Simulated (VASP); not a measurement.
# CsI (Pm-3m) in VASP: notebook

Runs on CsI. Level: PBEsol. Tasks: vibrations by perturbation theory.

Program: VASP 6.6.1. These are calculated values, not measurements. Logs are shortened: lines on timing, memory, paths and dates and some standing lists are left out, and cuts for length are marked.

**1. The cell of the first run**

The structure is cubic, space group Pm-3m (No. 221). The conventional cell has a = 3.654 Å, b = 3.654 Å, c = 3.654 Å, α = 90.00°, β = 90.00°, γ = 90.00°. Cs (site symmetry m-3m) has 8 I at 3.16 Å and 6 Cs at 3.65 Å within 4.2 Å. I (site symmetry m-3m) has 8 Cs at 3.16 Å and 6 I at 3.65 Å within 4.2 Å.

**2. Vibrations by perturbation theory, PBEsol**

Input file INCAR:

```
ALGO     = Normal         # electronic algorithm
EDIFF    = 1E-8           # SCF threshold, eV
ENCUT    = 500            # plane-wave cutoff, eV
GGA      = PS             # functional
GGA_COMPAT= False        
IBRION   = 8              # ionic algorithm
ISIF     = 2              # what is computed and relaxed
ISMEAR   = 0              # smearing method
LASPH    = True           # aspherical terms in the spheres
LCHARG   = True           # write CHGCAR
LEPSILON = True           # dielectric tensor by DFPT
LREAL    = False          # projectors in reciprocal space
LWAVE    = False          # write WAVECAR
NELM     = 120            # most SCF steps
NSW      = 1              # ionic steps
PREC     = Accurate       # precision mode
SIGMA    = 0.01           # smearing width, eV
```

Input file KPOINTS:

```
k-points
0
Gamma
  8 8 8
```

Input file POSCAR:

```
CsI
1.0
    3.6543643405      0.0000000000      0.0000000000
    0.0000000000      3.6543643405      0.0000000000
    0.0000000000      0.0000000000      3.6543643405
Cs I
1 1
Direct
    0.0000000000      0.0000000000      0.0000000000
    0.5000000000      0.5000000000      0.5000000000
```

Potentials or basis: VASP PAW PBE potentials, release 64 (Cs_sv, I).

The run is started by

```bash
$ cat potpaw_PBE.64/Cs_sv/POTCAR potpaw_PBE.64/I/POTCAR > POTCAR
$ mpirun -np 1 vasp_std > vasp.out
```

OUTCAR:

```text
EDIFF = 1E-8
   ENCUT = 500
   GGA = PS
   IBRION = 8
   ISIF = 2
   ISMEAR = 0
   LASPH = True
   LEPSILON = True
   LREAL = False
   NELM = 120
   NSW = 1
   PREC = Accurate

 ion  position               nearest neighbor table
   1  0.000  0.000  0.000-   2 3.16   2 3.16   2 3.16   2 3.16   2 3.16   2 3.16   2 3.16   2 3.16

   2  0.500  0.500  0.500-   1 3.16   1 3.16   1 3.16   1 3.16   1 3.16   1 3.16   1 3.16   1 3.16

  LATTYP: Found a simple cubic cell.
 ALAT       =     3.6543643405

  Lattice vectors:

 A1 = (   3.6543643405,   0.0000000000,   0.0000000000)
 A2 = (   0.0000000000,   3.6543643405,   0.0000000000)
 A3 = (   0.0000000000,   0.0000000000,   3.6543643405)

Analysis of symmetry for initial positions (statically):
=====================================================================
 Subroutine PRICEL returns:
 Original cell was already a primitive cell.

 Routine SETGRP: Setting up the symmetry group for a
 simple cubic supercell.

 Subroutine GETGRP returns: Found 48 space group operations
[... 9 lines left out ...]

 Routine SETGRP: Setting up the symmetry group for a
 simple cubic supercell.

 Subroutine GETGRP returns: Found 48 space group operations
[... 11 lines left out ...]
                                     Primitive cell

  volume of cell :      48.8018

  direct lattice vectors                    reciprocal lattice vectors
     3.654364340  0.000000000  0.000000000     0.273645402  0.000000000  0.000000000
     0.000000000  3.654364340  0.000000000     0.000000000  0.273645402  0.000000000
     0.000000000  0.000000000  3.654364340     0.000000000  0.000000000  0.273645402

  length of vectors
     3.654364340  3.654364340  3.654364340     0.273645402  0.273645402  0.273645402

  position of ions in fractional coordinates (direct lattice)
     0.000000000  0.000000000  0.000000000
     0.500000000  0.500000000  0.500000000

  ion indices of the primitive-cell ions
   primitive index   ion index
                 1           1
                 2           2

----------------------------------------------------------------------------------------

 KPOINTS: k-points

Automatic generation of k-mesh.
 Grid dimensions read from file:
 generate k-points for:    8    8    8

 Generating k-lattice:

  Cartesian coordinates                     Fractional coordinates (reciprocal lattice)
     0.034205675  0.000000000  0.000000000     0.125000000  0.000000000  0.000000000
     0.000000000  0.034205675  0.000000000     0.000000000  0.125000000  0.000000000
     0.000000000  0.000000000  0.034205675     0.000000000  0.000000000  0.125000000

  Length of vectors
     0.034205675  0.034205675  0.034205675

  Shift w.r.t. Gamma in fractional coordinates (k-lattice)
     0.000000000  0.000000000  0.000000000

 Subroutine IBZKPT returns following result:
 ===========================================

 Found     35 irreducible k-points:

 Following reciprocal coordinates:
            Coordinates               Weight
  0.000000  0.000000  0.000000      1.000000
  0.125000  0.000000  0.000000      6.000000
  0.250000  0.000000  0.000000      6.000000
  0.375000  0.000000  0.000000      6.000000
  0.500000  0.000000  0.000000      3.000000
  0.125000  0.125000  0.000000     12.000000
[... 16 lines left out ...]
  0.375000  0.375000  0.125000     24.000000
  0.500000  0.375000  0.125000     24.000000
 [... further k-points ...]
   k-points           NKPTS =     35   k-points in BZ     NKDIM =     35   number of bands    NBANDS=     12
   number of dos      NEDOS =    301   number of ions     NIONS =      2
   total plane-waves  NPLWV =  21952
   dimension x,y,z NGX =    28 NGY =   28 NGZ =   28
   dimension x,y,z NGXF=    56 NGYF=   56 NGZF=   56
   ions per type =               1   1
   NGX,Y,Z   is equivalent  to a cutoff of  12.74, 12.74, 12.74 a.u.
[... 441 lines left out ...]
 -----------------------------------------------------------------------------------
      0.00000      0.00000      0.00000         0.000000      0.000000      0.000000
      1.82718      1.82718      1.82718         0.000000      0.000000      0.000000
 -----------------------------------------------------------------------------------
    total drift:                               -0.000000      0.000000      0.000000

  FREE ENERGIE OF THE ION-ELECTRON SYSTEM (eV)
  ---------------------------------------------------
  free  energy   TOTEN  =        -2.8160258225 eV

  energy  without entropy=       -2.8160258225  energy(sigma->0) =       -2.81602582

 HEAD OF MICROSCOPIC STATIC DIELECTRIC TENSOR (INDEPENDENT PARTICLE, excluding Hartree and local field effects)
 ------------------------------------------------------
           8.040822     0.000000     0.000000
          -0.000000     8.040822     0.000000
          -0.000000    -0.000000     8.040822
 ------------------------------------------------------

 Free energy of the ion-electron system (eV)
  ---------------------------------------------------
  ---------------------------------------------------
  free energy    TOTEN  =        -0.93542129 eV

  energy without entropy =       -0.93542129

------------------------ aborting loop because EDIFF is reached ----------------------------------------

--------------------------------------- Ionic step        2  -------------------------------------------

------------------------ aborting loop because EDIFF is reached ----------------------------------------

--------------------------------------- Ionic step        3  -------------------------------------------

------------------------ aborting loop because EDIFF is reached ----------------------------------------

 PIEZOELECTRIC TENSOR FIELD DIRECTION 3  (e Angst)
 -----------------------------------------------------------------------------
     0.00002  0.00000  0.00000           (  0.00003  0.00000  0.00000)
     0.00000  0.00002  0.00000           (  0.00000  0.00003  0.00000)
     0.00000  0.00000 -0.00719           (  0.00000  0.00000  0.00006)

 PIEZOELECTRIC TENSOR FIELD DIRECTION 3  (C/m^2)
 -----------------------------------------------------------------------------
     0.00001  0.00000  0.00000
     0.00000  0.00001  0.00000
     0.00000  0.00000 -0.00236

--------------------------------------- Ionic step        4  -------------------------------------------

------------------------ aborting loop because EDIFF is reached ----------------------------------------

[... ionic steps 5 to 6 ...]

--------------------------------------- Ionic step        7  -------------------------------------------

 Free energy of the ion-electron system (eV)
  ---------------------------------------------------
  ---------------------------------------------------
  free energy    TOTEN  =        -0.08054899 eV

  energy without entropy =       -0.08054899

------------------------ aborting loop because EDIFF is reached ----------------------------------------

 INTERNAL STRAIN TENSOR  FOR ION    2  DIRECTION 1   (eV/Angst):
 -----------------------------------------------------------------------------
     0.02924  0.00000 -0.00000
    -0.00000  0.00737 -0.00000
     0.00000 -0.00000  0.00737

 MACROSCOPIC STATIC DIELECTRIC TENSOR (including local field effects in DFT)
 ------------------------------------------------------
           7.526226     0.000000     0.000000
           0.000000     7.526226     0.000000
          -0.000000     0.000000     7.526226
 ------------------------------------------------------

 PIEZOELECTRIC TENSOR (including local field effects)  for field in x, y, z        (e  Angst)
          XX          YY          ZZ          XY          YZ          ZX
  --------------------------------------------------------------------------------
  x     0.00000     0.00000     0.00000     0.00000     0.00000     0.00000
  y     0.00000     0.00000     0.00000     0.00000     0.00000     0.00000
  z     0.00000     0.00000     0.00000     0.00000     0.00000     0.00000

 PIEZOELECTRIC TENSOR (including local field effects)  for field in x, y, z        (C/m^2)
          XX          YY          ZZ          XY          YZ          ZX
  --------------------------------------------------------------------------------
  x     0.00000     0.00000     0.00000     0.00000     0.00000     0.00000
  y     0.00000     0.00000     0.00000     0.00000     0.00000     0.00000
  z     0.00000     0.00000     0.00000     0.00000     0.00000     0.00000

 BORN EFFECTIVE CHARGES (including local field effects) (in |e|, cummulative output)
 ---------------------------------------------------------------------------------
 ion    1
    1     1.66445    -0.00000     0.00000
    2    -0.00000     1.66445     0.00000
    3     0.00000     0.00000     1.66445
 ion    2
    1    -1.66445     0.00000    -0.00000
    2     0.00000    -1.66445    -0.00000
    3    -0.00000    -0.00000    -1.66445

 INTERNAL STRAIN TENSOR FOR ION    2 for displacements in x,y,z  (eV/Angst):
          X           Y           Z          XY          YZ          ZX
  --------------------------------------------------------------------------------
  x     0.00000     0.00000     0.00000     0.00000     0.00000     0.00000
  y     0.00000     0.00000     0.00000     0.00000     0.00000     0.00000
  z     0.00000     0.00000     0.00000     0.00000     0.00000     0.00000

 SECOND DERIVATIVES (NOT SYMMETRIZED)
 ------------------------------------
               1X          1Y          1Z          2X          2Y          2Z
  1X    -8.979019    0.000000   -0.000000    8.979019   -0.000000    0.000000
  1Y    -0.000000   -8.979019    0.000000    0.000000    8.979019   -0.000000
  1Z    -0.000000   -0.000000   -8.979019    0.000000    0.000000    8.979019
  2X     8.983084   -0.000000   -0.000000   -8.983084    0.000000    0.000000
  2Y    -0.000000    8.983084   -0.000000    0.000000   -8.983084    0.000000
  2Z    -0.000000   -0.000000    8.983084    0.000000    0.000000   -8.983084

 Eigenvectors and eigenvalues of the dynamical matrix
 ----------------------------------------------------

   1 f  =    5.814846 THz    36.535756 2PiTHz  193.962388 cm-1    24.048260 meV
             X         Y         Z           dx          dy          dz
      0.000000  0.000000  0.000000     0.698819   -0.000000    0.000000
      1.827182  1.827182  1.827182    -0.715299    0.000000    0.000000
[... 21 lines left out ...]
   6 f/i=    0.000658 THz     0.004133 2PiTHz    0.021943 cm-1     0.002721 meV
             X         Y         Z           dx          dy          dz
      0.000000  0.000000  0.000000    -0.000000   -0.000000    0.715299
      1.827182  1.827182  1.827182     0.000000    0.000000    0.698819

--------------------------------------------------------------------------------------------------------

 MACROSCOPIC STATIC DIELECTRIC TENSOR IONIC CONTRIBUTION
 ------------------------------------------------------
           1.143779    -0.000000     0.000000
          -0.000000     1.143779    -0.000000
           0.000000     0.000000     1.143779
 ------------------------------------------------------

 ELASTIC MODULI CONTR FROM IONIC RELAXATION (kBar)
 Direction    XX          YY          ZZ          XY          YZ          ZX
 --------------------------------------------------------------------------------
 XX           0.0000      0.0000      0.0000      0.0000      0.0000      0.0000
 YY           0.0000      0.0000      0.0000      0.0000      0.0000      0.0000
 ZZ           0.0000      0.0000      0.0000      0.0000      0.0000      0.0000
 XY           0.0000      0.0000      0.0000      0.0000      0.0000      0.0000
 YZ           0.0000      0.0000      0.0000      0.0000      0.0000      0.0000
 ZX           0.0000      0.0000      0.0000      0.0000      0.0000      0.0000
 --------------------------------------------------------------------------------

 PIEZOELECTRIC TENSOR IONIC CONTR  for field in x, y, z        (C/m^2)
          XX          YY          ZZ          XY          YZ          ZX
  --------------------------------------------------------------------------------
  x     0.00000     0.00000     0.00000     0.00000     0.00000     0.00000
  y     0.00000     0.00000     0.00000     0.00000     0.00000     0.00000
  z     0.00000     0.00000     0.00000     0.00000     0.00000     0.00000
```

Run time: 4.8 min. Hardware: 1 thread of Intel Xeon 6975P-C, shared host; peak memory 0.26 GiB.

What came out:

```
Electronic dielectric tensor (diagonal)                 : 7.53
Born charges (mean of the diagonal)                     : Cs +1.66; I -1.66 e
Highest phonon frequency at Γ, LO-TO splitting left out : 194 cm⁻¹
```

Phonon frequencies in cm⁻¹ (negative: imaginary):
| q point | frequencies |
| --- | --- |
| (0.000, 0.000, 0.000) | 0 0 0 194 194 194 |

Electronic dielectric tensor:
```
7.53 0.00 0.00
0.00 7.53 0.00
0.00 0.00 7.53
```

Born effective charge tensors (e):
atom 1, Cs
```
1.66 0.00 0.00
0.00 1.66 0.00
0.00 0.00 1.66
```
atom 2, I
```
-1.66  0.00  0.00
 0.00 -1.66  0.00
 0.00  0.00 -1.66
```

Caveat: the cell wasn't relaxed at this level first, which shifts response properties; the PAW data sets were made with another functional, which shifts forces and pressure a little; spin-orbit coupling is left out, which moves the levels of the heavy elements.

**3. Vibrations by perturbation theory, PBEsol**

This run uses another cell than the first one, of 28.68 Å³/atom, 1.175 times its volume.

Input file INCAR:

```
  ALGO = Normal
  EDIFF = 1E-8
  ENCUT = 500
  GGA = PS
  GGA_COMPAT = F
  IBRION = 8
  ISIF = 2
  ISMEAR = 0
  LASPH = T
  LCHARG = T
  LEPSILON = T
  LREAL = F
  LWAVE = F
  NBANDS = 15
  NELM = 120
  NSW = 1
  PREC = Accurate
  SIGMA = 0.01
```

KPOINTS is that of step 2.

Input file POSCAR:

```
CsI
1.0
    3.8566405932      0.0000000000      0.0000000000
    0.0000000000      3.8566405932      0.0000000000
    0.0000000000      0.0000000000      3.8566405932
Cs I
1 1
Direct
    0.0000000000      0.0000000000      0.0000000000
    0.5000000000      0.5000000000      0.5000000000
```

Potentials or basis: VASP PAW PBE potentials, release 64 (Cs_sv, I).

The run is started by

```bash
$ cat potpaw_PBE.64/Cs_sv/POTCAR potpaw_PBE.64/I/POTCAR > POTCAR
$ mpirun -np 1 vasp_std > vasp.out
```

OUTCAR:

```text
EDIFF = 1E-8
   ENCUT = 500
   GGA = PS
   IBRION = 8
   ISIF = 2
   ISMEAR = 0
   LASPH = T
   LEPSILON = T
   LREAL = F
   NELM = 120
   NSW = 1
   PREC = Accurate

 ion  position               nearest neighbor table
   1  0.000  0.000  0.000-   2 3.34   2 3.34   2 3.34   2 3.34   2 3.34   2 3.34   2 3.34   2 3.34

   2  0.500  0.500  0.500-   1 3.34   1 3.34   1 3.34   1 3.34   1 3.34   1 3.34   1 3.34   1 3.34

  LATTYP: Found a simple cubic cell.
 ALAT       =     3.8566405932

  Lattice vectors:

 A1 = (   3.8566405932,   0.0000000000,   0.0000000000)
 A2 = (   0.0000000000,   3.8566405932,   0.0000000000)
 A3 = (   0.0000000000,   0.0000000000,   3.8566405932)

Analysis of symmetry for initial positions (statically):
=====================================================================
 Subroutine PRICEL returns:
 Original cell was already a primitive cell.
[... 732 lines left out ...]

 SECOND DERIVATIVES (NOT SYMMETRIZED)
 ------------------------------------
               1X          1Y          1Z          2X          2Y          2Z
  1X    -5.742038   -0.000000   -0.000000    5.742038    0.000000    0.000000
  1Y    -0.000000   -5.742038   -0.000000    0.000000    5.742038    0.000000
  1Z     0.000000    0.000000   -5.742038    0.000000   -0.000000    5.742038
  2X     5.752891   -0.000000   -0.000000   -5.752891    0.000000    0.000000
  2Y     0.000000    5.752891    0.000000   -0.000000   -5.752891   -0.000000
  2Z     0.000000    0.000000    5.752891   -0.000000   -0.000000   -5.752891

 Eigenvectors and eigenvalues of the dynamical matrix
 ----------------------------------------------------

   1 f  =    4.651751 THz    29.227811 2PiTHz  155.165697 cm-1    19.238086 meV
             X         Y         Z           dx          dy          dz
      0.000000  0.000000  0.000000     0.698562   -0.000000   -0.000000
      1.928320  1.928320  1.928320    -0.715550    0.000000    0.000000
[... 21 lines left out ...]
   6 f/i=    0.002195 THz     0.013794 2PiTHz    0.073228 cm-1     0.009079 meV
             X         Y         Z           dx          dy          dz
      0.000000  0.000000  0.000000    -0.000000   -0.000000   -0.715550
      1.928320  1.928320  1.928320     0.000000    0.000000   -0.698562

--------------------------------------------------------------------------------------------------------

 MACROSCOPIC STATIC DIELECTRIC TENSOR IONIC CONTRIBUTION
 ------------------------------------------------------
           1.045075    -0.000000    -0.000000
          -0.000000     1.045075    -0.000000
          -0.000000    -0.000000     1.045075
 ------------------------------------------------------

 ELASTIC MODULI CONTR FROM IONIC RELAXATION (kBar)
 Direction    XX          YY          ZZ          XY          YZ          ZX
 --------------------------------------------------------------------------------
 XX           0.0000      0.0000      0.0000      0.0000      0.0000      0.0000
 YY           0.0000      0.0000      0.0000      0.0000      0.0000      0.0000
 ZZ           0.0000      0.0000      0.0000      0.0000      0.0000      0.0000
 XY           0.0000      0.0000      0.0000      0.0000      0.0000      0.0000
 YZ           0.0000      0.0000      0.0000      0.0000      0.0000      0.0000
 ZX           0.0000      0.0000      0.0000      0.0000      0.0000      0.0000
 --------------------------------------------------------------------------------

 PIEZOELECTRIC TENSOR IONIC CONTR  for field in x, y, z        (C/m^2)
          XX          YY          ZZ          XY          YZ          ZX
  --------------------------------------------------------------------------------
  x     0.00000     0.00000     0.00000     0.00000     0.00000     0.00000
  y     0.00000     0.00000     0.00000     0.00000     0.00000     0.00000
  z     0.00000     0.00000     0.00000     0.00000     0.00000     0.00000
```

stdout:

```text
POSCAR found type information on POSCAR CsI
 POSCAR found :  2 types and       2 ions
 scaLAPACK will be used
 -----------------------------------------------------------------------------
|                                                                             |
|                                                                             |
[... 39 lines left out ...]
 first order change of Fermi-energy   0.85723E-03
 force on displaced ion       1 direction 1 :  -5.742  -0.000   0.000
 Born effective charge ion    1 direction 1 :   1.377   0.000   0.000
 Linear response progress:
 first order change of Fermi-energy   0.10525E-04
 force on displaced ion       2 direction 1 :  -5.753  -0.000   0.000
 Born effective charge ion    2 direction 1 :  -1.382   0.000   0.000
 Born effective charges drift removed
 Linear response finished
```

Wall time 6.3 min (1 thread of Intel Xeon 6975P-C, shared host); peak memory 0.29 GiB.

What came out:

```yaml
Electronic_dielectric_tensor_diagonal: 5.52
Born_charges_mean_of_the_diagonal: Cs +1.38; I -1.38 e
Highest_phonon_frequency_at_Γ_LO-TO_splitting_left_out: 155 cm⁻¹
```

Phonon frequencies in cm⁻¹ (negative: imaginary):
| q point | frequencies |
| --- | --- |
| (0.000, 0.000, 0.000) | 0 0 0 155 155 155 |

Electronic dielectric tensor:
```
5.52 0.00 0.00
0.00 5.52 0.00
0.00 0.00 5.52
```

Born effective charge tensors (e):
atom 1, Cs
```
1.38 0.00 0.00
0.00 1.38 0.00
0.00 0.00 1.38
```
atom 2, I
```
-1.38  0.00  0.00
 0.00 -1.38  0.00
 0.00  0.00 -1.38
```

Caveat: the cell wasn't relaxed at this level first, which shifts response properties; the PAW data sets were made with another functional, which shifts forces and pressure a little; spin-orbit coupling is left out, which moves the levels of the heavy elements.
